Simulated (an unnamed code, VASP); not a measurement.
**P: VASP beside the unnamed code**

Contents of INCAR:

```
ALGO = Normal
EDIFF = 1E-7
EDIFFG = -0.04
ENCUT = 600
GGA = PE
IBRION = 2
ISIF = 3
ISMEAR = 0
LASPH = True
LCHARG = False
LREAL = False
LWAVE = False
NELM = 80
NSW = 90
PREC = Accurate
SIGMA = 0.1
```

KPOINTS

```
k-points
0
Gamma
  6 6 2
```

The input POSCAR:

```
P
1.0
    3.4217912600      0.0000000000      0.0000000000
    0.0000000000      3.4217912600      0.0000000000
    0.0000000000      0.0000000000      8.6579018900
P
6
Direct
    0.0000000000      0.5000000000      0.3813569400
    0.5000000000      0.0000000000      0.1186430600
    0.0000000000      0.5000000000      0.6186430600
    0.5000000000      0.0000000000      0.8813569400
    0.0000000000      0.0000000000      0.7500000000
    0.0000000000      0.0000000000      0.2500000000
```

Input for the unnamed code:

```yaml
crystal:
  lattice:
    - [3.42179126, 0.0, 0.0]
    - [0.0, 3.42179126, 0.0]
    - [0.0, 0.0, 8.65790189]
  atoms:
    - { symbol: P, position: [0.0, 0.5, 0.38135694] }
    - { symbol: P, position: [0.5, 0.0, 0.11864306] }
    - { symbol: P, position: [0.0, 0.5, 0.61864306] }
    - { symbol: P, position: [0.5, 0.0, 0.88135694] }
    - { symbol: P, position: [0.0, 0.0, 0.75] }
    - { symbol: P, position: [0.0, 0.0, 0.25] }
basis:
  ecutwfc: 420
kpoints:
  mp_grid: { grid: [6, 6, 2] }
hamiltonian:
  xc: pbe
scf:
  occupations: { method: gaussian, width: 0.1 }
  lower_state_search: "off"
output:
  forces: true
  stress: true
  eigenvalues: true
relax:
  adjacent_minimum: "off"
  f_tol: 0.04
  max_steps: 70
  cell: { stress_tol: 0.4 }
```

Alike in both runs: task relaxation of cell and atoms; functional PBE; k mesh 6 × 6 × 2; occupations gaussian, width 0.1 eV; no spin polarisation.

```csv
,VASP,unnamed code
version,VASP 6.6.1,unnamed code
potentials or method,"VASP PAW PBE potentials, release 64 (P)","scalar-relativistic, plane waves, PAW"
plane-wave cutoff (eV),600,420
valence electrons in the cell,30,30
```

The unnamed code gave:

| Property | Result |
| --- | --- |
| gap on the k mesh at the Fermi level, each at its own relaxed structure (eV) | none |
| relaxed volume (Å³/atom) | 23.71 |
| relaxed length of the cell vector where the two differ most in proportion (Å) | 13.830 |

Problem. Estimate VASP's values.

Solution. gap on the k mesh at the Fermi level, each at its own relaxed structure (eV): none; relaxed volume (Å³/atom): 23.57; relaxed length of the cell vector where the two differ most in proportion (Å): 13.790.

A gap of «none» marks a metal or a gap that the smearing closes.

The k mesh is coarse, so the values compare programs but aren't converged. Noted on VASP's run: the volume moved by over 15 %.

Run times:

|  | VASP | unnamed code |
| --- | --- | --- |
| wall time | not given | 70 s |
| run on | 1 core | 1 thread |
| processor | virtual AMD Turin | Arm Neoverse V1 |
| launch command | `mpirun -np 1 vasp_std > vasp.out` | `dft run input.yaml --threads 1 --pin off --max-ram 2560MiB --backend cpu --events-out ev --progress --plain --runs-dir out` |

Each run was timed once on a shared host, so it is rough. The unnamed code's time covers its whole relaxation, of 21 steps. The unnamed code was a development build. These times show the scale of the cost.
